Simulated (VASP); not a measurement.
# BiTe: single point with PBEsol

Crystal: BiTe.

```
CELL_PARAMETERS angstrom
0.00000 3.23500 3.23500
3.23500 0.00000 3.23500
3.23500 3.23500 0.00000
ATOMIC_POSITIONS crystal
Bi 0.00000 0.00000 0.00000
Te 0.54057 0.45943 0.54057
```

This cell differs from its parent crystal: all Te atoms moved +0.263 Å, as atom 2 along Cartesian [0 1 0].

```
Program             : VASP 6.6.1
Task                : single point
Functional          : PBEsol
Potentials or basis : VASP PAW PBE potentials, release 64 (Bi_d, Te)
Cutoff              : 520 eV
k mesh              : 14 × 14 × 14
Occupations         : gaussian, width 0.15 eV
Spin                : no spin polarisation
```

```yaml
Pressure: -0.5 GPa
Largest_force: 0.699 eV/Å
Band_gap_on_the_k_mesh: zero (an odd number of electrons rules out a gap without spin polarisation)
```

Forces on the atoms (eV/Å):
```
Bi   0.000  0.699  0.000
Te   0.000 -0.699  0.000
```

Stress tensor (GPa, compression positive):
```
-1.05  0.00  0.00
 0.00  0.57  0.00
 0.00  0.00 -1.05
```

Levels at points of the mesh, in eV from the Fermi level:
```
           k point  band 6  band 7  band 8  band 9  band 10  band 11  band 12  band 13  band 14  band 15
(0.00, 0.00, 0.00)  -13.71   -8.19   -2.83   -2.55    -2.55     1.74     1.74     2.19     4.57     4.77
(0.50, 0.00, 0.00)  -11.99  -11.10   -2.44   -2.06    -1.88    -0.78    -0.66    -0.25     6.84     7.86
(0.50, 0.50, 0.00)  -12.02   -9.99   -5.77   -4.17    -4.03     1.52     3.65     3.98     4.84     8.51
(0.50, 0.00, 0.50)  -11.80  -10.37   -5.61   -4.12    -4.12     2.08     3.53     3.53     5.01     8.62
```

Run time: 85 s on 1 thread of Intel(R) Xeon(R) 6975P-C (Granite Rapids) (shared host), peak memory 0.43 GiB.

Caveat: the cell differs from its parent crystal (all Te atoms moved +0.263 Å, as atom 2 along Cartesian [0 1 0]); the PAW data sets were made with another functional, which shifts forces and pressure a little; spin-orbit coupling is left out, which moves the levels of the heavy elements; an odd number of electrons without spin polarisation forces a metal; a magnetic or distorted state may lie lower.
